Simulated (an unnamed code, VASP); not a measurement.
## One calculation of TiAl, two programs

```
Ti Al
1.0
     1.49693   -5.24790    0.00000
     1.49693    5.24790    0.00000
     0.00000    0.00000    4.21103
Ti Al
2 2
Cartesian
  1.4969 -3.4901 3.1583
  1.4969 3.4901 1.0528
  1.4969 -0.7631 3.1583
  1.4969 0.7631 1.0528
```

Alike in both runs: functional PBE; k mesh 6 × 6 × 6; occupations gaussian, width 0.1 eV; no spin polarisation.

The unnamed code relaxed the structure, and its values are those at the end. VASP's run is a single point on that final structure, the one shown.

|  | VASP | unnamed code |
| --- | --- | --- |
| version | VASP 6.6.1 | unnamed code |
| potentials or method | VASP PAW PBE potentials, release 64 (Ti_sv, Al) | scalar-relativistic, plane waves, PAW |
| plane-wave cutoff (eV) | 520 | 420 |
| valence electrons in the cell | 30 | 30 |

```tsv
	VASP	unnamed code	unnamed code less VASP
gap on the k mesh at the Fermi level (eV)	none	none	-
pressure (GPa)	0.0	0.1	+0.03
rms of the force components (eV/Å)	0.004	0.003	-0.0006
```

A gap of «none» marks a metal or a gap that the smearing closes.

The k mesh is coarse, so the values compare programs but aren't converged.

Run times:

|  | unnamed code | VASP |
| --- | --- | --- |
| wall time | 25 s | not given |
| run on | 1 thread | 1 core |
| processor | Intel Xeon 6975P-C (Granite Rapids) | AMD EPYC 7R13 (Zen 3) |
| launch command | `dft run input.yaml --threads 1 --pin off --max-ram 2560MiB --backend cpu --events-out ev --progress --plain --runs-dir out` | `mpirun -np 1 vasp_std > vasp.out` |

Each run was timed once on a host shared with other jobs, which can slow it. The unnamed code's time covers its whole relaxation, of 11 steps. The unnamed code was a development build.
